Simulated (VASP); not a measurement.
# SnSe (F-43m) in VASP: relaxation of cell and atoms with HF

Aim: the relaxation of cell and atoms of SnSe with HF.

All numbers are computed with VASP 6.6.1; they aren't measurements. Logs are shortened: lines on timing, memory, paths and dates and some standing lists are left out, and cuts for length are marked.

### Step 1. The cell of the first run

Symmetry: F-43m, No. 216, cubic system. Conventional cell: a = 6.782 Å, b = 6.782 Å, c = 6.782 Å, α = 90.00°, β = 90.00°, γ = 90.00°. Within 3.9 Å of Sn (site symmetry -43m) lie 4 Se at 2.94 Å. Within 3.9 Å of Se (site symmetry -43m) lie 4 Sn at 2.94 Å.

### Step 2. Relaxation of cell and atoms, HF

POSCAR reads:

```
SnSe
1.0
    0.0000000000      3.3908400000      3.3908400000
    3.3908400000      0.0000000000      3.3908400000
    3.3908400000      3.3908400000      0.0000000000
Sn Se
1 1
Direct
    0.0000000000      0.0000000000      0.0000000000
    0.7500000000      0.7500000000      0.7500000000
```

INCAR.step1 reads:

```
SYSTEM = SnSe
PREC = Accurate
ENCUT = 600
EDIFF = 1E-5
ISMEAR = -1
SIGMA = 0.05
LREAL = .False.
LASPH = .True.
NELM = 80
ALGO = Normal
LWAVE = .True.
LCHARG = .False.
GGA = PE
NBANDS = 17
```

INCAR.step2 reads:

```
SYSTEM = SnSe
PREC = Accurate
ENCUT = 600
EDIFF = 1E-6
ISMEAR = -1
SIGMA = 0.05
LREAL = .False.
LASPH = .True.
NELM = 80
ALGO = Normal
ISIF = 3
LWAVE = .False.
LCHARG = .False.
GGA = PE
LHFCALC = .True.
AEXX = 1.0
ALDAC = 0.0
AGGAC = 0.0
PRECFOCK = Normal
IBRION = 2
NSW = 60
EDIFFG = -0.01
ISTART = 1
```

KPOINTS reads:

```
regular mesh
0
Gamma
  4 4 4
  0 0 0
```

Potentials or basis: VASP PAW PBE potentials, release 64 (Sn_d, Se).

The run is started by

```
cat potpaw_PBE.64/Sn_d/POTCAR potpaw_PBE.64/Se/POTCAR > POTCAR
cp INCAR.step1 INCAR
mpirun -np 1 vasp_std > vasp.out
cp INCAR.step2 INCAR
mpirun -np 1 vasp_std > vasp.out
```

OUTCAR:

```text
SYSTEM = SnSe
   PREC = Accurate
   ENCUT = 600
   EDIFF = 1E-6
   ISMEAR = -1
   LREAL = .False.
   LASPH = .True.
   NELM = 80
   ISIF = 3
   GGA = PE
   LHFCALC = .True.
   AEXX = 1.0
   PRECFOCK = Normal
   IBRION = 2
   NSW = 60
   EDIFFG = -0.01
   ISTART = 1

 ion  position               nearest neighbor table
   1  0.000  0.000  0.000-   2 2.94   2 2.94   2 2.94   2 2.94
   2  0.750  0.750  0.750-   1 2.94   1 2.94   1 2.94   1 2.94

  LATTYP: Found a face centered cubic cell.
 ALAT       =     6.7816800000

  Lattice vectors:

 A1 = (   0.0000000000,   3.3908400000,   3.3908400000)
 A2 = (   3.3908400000,   0.0000000000,   3.3908400000)
 A3 = (   3.3908400000,   3.3908400000,   0.0000000000)

Analysis of symmetry for initial positions (statically):
=====================================================================
 Subroutine PRICEL returns:
 Original cell was already a primitive cell.

 Routine SETGRP: Setting up the symmetry group for a
 face centered cubic supercell.

 Subroutine GETGRP returns: Found 24 space group operations
 (whereof 24 operations were pure point group operations)
 out of a pool of 48 trial point group operations.

The static configuration has the point symmetry T_d .

Analysis of symmetry for dynamics (positions and initial velocities):
=====================================================================
 Subroutine PRICEL returns:
 Original cell was already a primitive cell.

 Routine SETGRP: Setting up the symmetry group for a
 face centered cubic supercell.

 Subroutine GETGRP returns: Found 24 space group operations
 (whereof 24 operations were pure point group operations)
 out of a pool of 48 trial point group operations.

The dynamic configuration has the point symmetry T_d .

 Subroutine INISYM returns: Found 24 space group operations
 (whereof 24 operations are pure point group operations),
 and found     1 'primitive' translations

----------------------------------------------------------------------------------------

                                     Primitive cell

  volume of cell :      77.9744

  direct lattice vectors                    reciprocal lattice vectors
     0.000000000  3.390840000  3.390840000    -0.147456088  0.147456088  0.147456088
     3.390840000  0.000000000  3.390840000     0.147456088 -0.147456088  0.147456088
     3.390840000  3.390840000  0.000000000     0.147456088  0.147456088 -0.147456088

  length of vectors
     4.795371916  4.795371916  4.795371916     0.255401436  0.255401436  0.255401436

  position of ions in fractional coordinates (direct lattice)
     0.000000000  0.000000000  0.000000000
     0.750000000  0.750000000  0.750000000

  ion indices of the primitive-cell ions
   primitive index   ion index
                 1           1
                 2           2

----------------------------------------------------------------------------------------

 KPOINTS: regular mesh

Automatic generation of k-mesh.
 Grid dimensions read from file:
 generate k-points for:    4    4    4

 Generating k-lattice:

  Cartesian coordinates                     Fractional coordinates (reciprocal lattice)
    -0.036864022  0.036864022  0.036864022     0.250000000  0.000000000  0.000000000
     0.036864022 -0.036864022  0.036864022     0.000000000  0.250000000  0.000000000
     0.036864022  0.036864022 -0.036864022     0.000000000  0.000000000  0.250000000

  Length of vectors
     0.063850359  0.063850359  0.063850359

  Shift w.r.t. Gamma in fractional coordinates (k-lattice)
     0.000000000  0.000000000  0.000000000

 Subroutine IBZKPT returns following result:
 ===========================================

 Found      8 irreducible k-points:

 Following reciprocal coordinates:
            Coordinates               Weight
  0.000000  0.000000  0.000000      1.000000
  0.250000  0.000000  0.000000      8.000000
  0.500000  0.000000  0.000000      4.000000
  0.250000  0.250000  0.000000      6.000000
  0.500000  0.250000  0.000000     24.000000
 -0.250000  0.250000  0.000000     12.000000
  0.500000  0.500000  0.000000      3.000000
 -0.250000  0.500000  0.250000      6.000000
   k-points           NKPTS =      8   k-points in BZ     NKDIM =     64   number of bands    NBANDS=     14
   number of dos      NEDOS =    301   number of ions     NIONS =      2
   total plane-waves  NPLWV =  64000
   dimension x,y,z NGX =    40 NGY =   40 NGZ =   40
   dimension x,y,z NGXF=    80 NGYF=   80 NGZF=   80
   ions per type =               1   1
   NGX,Y,Z   is equivalent  to a cutoff of  13.87, 13.87, 13.87 a.u.
   NGXF,Y,Z  is equivalent  to a cutoff of  27.73, 27.73, 27.73 a.u.
 SYSTEM =  SnSe
   PREC   = accura    normal or accurate (medium, high low for compatibility)
   ISTART =      1    job   : 0-new  1-cont  2-samecut
   ICHARG =      0    charge: 1-file 2-atom 10-const
   ISPIN  =      1    spin polarized calculation?
   LNONCOLLINEAR =      F non collinear calculations
   LSORBIT =      F    spin-orbit coupling
   LASPH  =      T    aspherical Exc in radial PAW
   ENCUT  =  600.0 eV  44.10 Ry    6.64 a.u.   9.58  9.58  9.58*2*pi/ulx,y,z
   NELM   =     80;   NELMIN=  2; NELMDL=  0     # of ELM steps
   EDIFF  = 0.1E-05   stopping-criterion for ELM
   LREAL  =      F    real-space projection
   EDIFFG = -.1E-01   stopping-criterion for IOM
   NSW    =     60    number of steps for IOM
   IBRION =      2    ionic relax: 0-MD 1-quasi-New 2-CG
   NFREE  =      1    steps in history (QN), initial steepest desc. (CG)
   ISIF   =      3    stress and relaxation
   ISYM   =      3    0-nonsym 1-usesym 2-fastsym
   POTIM  = 0.5000    time-step for ionic-motion
   TEBEG  =    0.0;   TEEND  =   0.0 temperature during run
   PSTRESS=    0.0 pullay stress
   NELECT =      20.0000    total number of electrons
   NUPDOWN=      -1.0000    fix difference up-down
   EMIN   =  10.00;   EMAX   =-10.00  energy-range for DOS
   EFERMI =   0.00;   METHOD = LEGACY
   ISMEAR =    -1;   SIGMA  =   0.05  broadening in eV -4-tet -1-fermi 0-gaus
   EFERMI_NEDOS =   21; number of points for ismear=-14 and -15
   IALGO  =     38    algorithm
   IMIX   =      1    mixing-type and parameters
     AMIX     =   0.40;   BMIX     =  1.00
     AMIX_MAG =   1.60;   BMIX_MAG =  1.00
  volume/ion in A,a.u.               =      38.99       263.10
  Fermi-wavevector in a.u.,A,eV,Ry     =   1.040162  1.965621 14.720638  1.081936
  Thomas-Fermi vector in A             =   2.174725
   LORBIT       =      0    0 simple, 1 ext, 2 COOP (PROOUT), +10 PAW based schemes
   GGA     = PE    functional components
   LHFCALC =     T    Hartree Fock is set to
   PRECFOCK=normal    Normal, Fast or Accurate (Low or Medium for compatibility)
   ENCUT4O =  -1.0   cutoff for four orbital integrals eV
   NKREDX  =     1    reduce k-point grid by
   NKREDY  =     1    reduce k-point grid by
   NKREDZ  =     1    reduce k-point grid by
   AEXX    =    1.0000 exact exchange contribution
   HFSCREEN=    0.0000 screening length (either q_TF or 0.3 A-1)
   HFSCREENC=   0.0000 screening length for correlation (either q_TF or 0.3 A-1)
   ENCUTFOCK=  -1.0 apply spherical cutoff to Coloumb kernel
   IVDW    =     0    specifies the selected vdW correction
   LEPSILON=     F    determine dielectric tensor
   LRPA    =     F    only Hartree local field effects (RPA)
 conjugate gradient relaxation of ions
 non-spin polarized calculation
  energy-cutoff  :      600.00
  volume of cell :       77.97
 maximum number of plane-waves:      2637
 NGX is ok and might be reduce to    40

--------------------------------------- Ionic step        1  -------------------------------------------

 number of electron      20.0000003 magnetization

 Free energy of the ion-electron system (eV)
  ---------------------------------------------------
  ext. energy  EPLUGINS =         0.00000000
  ---------------------------------------------------
  free energy    TOTEN  =       -16.37113280 eV

  energy without entropy =      -16.37113280  energy(sigma->0) =      -16.37113280

------------------------ aborting loop because EDIFF is reached ----------------------------------------

  FORCE on cell =-STRESS in cart. coord.  units (eV):
  Direction    XX          YY          ZZ          XY          YZ          ZX
  --------------------------------------------------------------------------------------
  -------------------------------------------------------------------------------------
  Total        1.2054297      1.2054297      1.2054297      0.0000000      0.0000000      0.0000000
  in kB       24.7685502     24.7685502     24.7685502      0.0000000      0.0000000      0.0000000
  external PRESSURE =      24.7685502 kB  Pullay stress =       0.0000000 kB
[... 57 lines left out ...]
  energy  without entropy=      -16.4089868796  energy(sigma->0) =      -16.40898688

--------------------------------------- Ionic step        3  -------------------------------------------

 number of electron      19.9999997 magnetization

 Free energy of the ion-electron system (eV)
  ---------------------------------------------------
  ext. energy  EPLUGINS =         0.00000000
  ---------------------------------------------------
  free energy    TOTEN  =       -16.41151718 eV

  energy without entropy =      -16.41151718  energy(sigma->0) =      -16.41151718

 E-fermi :   1.9504     XC(G=0):   0.0000

 val. band max:        0.8344660197   @ k =  -0.2500   0.5000   0.2500
 cond. band min:       5.6927395325   @ k =   0.5000   0.5000   0.0000
 fundamental gap:      4.8582735127
 Fermi energy:         1.9504042076

 k-point     1 :       0.0000    0.0000    0.0000
  band No.  band energies     occupation
      1     -29.6639      2.00000
      2     -29.6639      2.00000
      3     -29.6639      2.00000
      4     -29.6412      2.00000
      5     -29.6412      2.00000
      6     -17.3383      2.00000
      7      -6.0735      2.00000
      8      -2.4217      2.00000
      9      -2.4217      2.00000
     10      -2.4217      2.00000
     11       7.5169      0.00000
     12       7.5169      0.00000
     13       7.5169      0.00000
     14      10.5236      0.00000
[... 146 lines left out ...]
  FREE ENERGIE OF THE ION-ELECTRON SYSTEM (eV)
  ---------------------------------------------------
  free  energy   TOTEN  =       -16.4115171767 eV

  energy  without entropy=      -16.4115171767  energy(sigma->0) =      -16.41151718

 reached required accuracy - stopping structural energy minimisation
```

Wall time 40 min (1 thread of Intel Xeon 6975P-C (Granite Rapids), shared host); peak memory 0.26 GiB.

What came out:

```
Free energy                           : -16.4115 eV
Relaxed volume                        : 41.74 Å³/atom
Relaxed cell                          : a = 4.906 Å, b = 4.906 Å, c = 4.906 Å, α = 60.00°, β = 60.00°, γ = 60.00°
Space group after relaxing (to 0.1 Å) : F-43m (No. 216)
Energy gained by relaxing             : 20.2 meV/atom
Ionic steps                           : 3
Pressure after relaxing               : 0.0 GPa
Band gap on the k mesh                : 4.86 eV (least direct gap 5.62 eV)
```

The path:
```tsv
step	energy change (eV)	largest force (eV/Å)	pressure (GPa)	volume (Å³)
1	0.0000	0.0000	2.48	77.97
2	-0.0379	0.0000	-0.55	84.98
3	-0.0404	0.0000	0.00	83.47
```

Final structure:
```yaml
crystal:
  lattice:
    - [0.00000, 3.46874, 3.46874]
    - [3.46874, 0.00000, 3.46874]
    - [3.46874, 3.46874, 0.00000]
  atoms:
    - { symbol: Sn, position: [0.00000, 0.00000, 0.00000] }
    - { symbol: Se, position: [0.75000, 0.75000, 0.75000] }
```

Levels at points of the mesh, in eV from the valence-band top:
```csv
k point,band 8,band 9,band 10,band 11,band 12,band 13
"(0.00, 0.00, 0.00)",-3.26,-3.26,-3.26,6.68,6.68,6.68
"(0.50, 0.00, 0.00)",-3.86,-3.86,-2.49,7.52,7.52,8.49
"(0.50, 0.50, 0.00)",-4.68,-4.68,-0.76,4.86,10.07,10.07
```

Caveat: the PAW data sets were made with another functional, which shifts forces and pressure a little; spin-orbit coupling is left out, which moves the levels of the heavy elements.
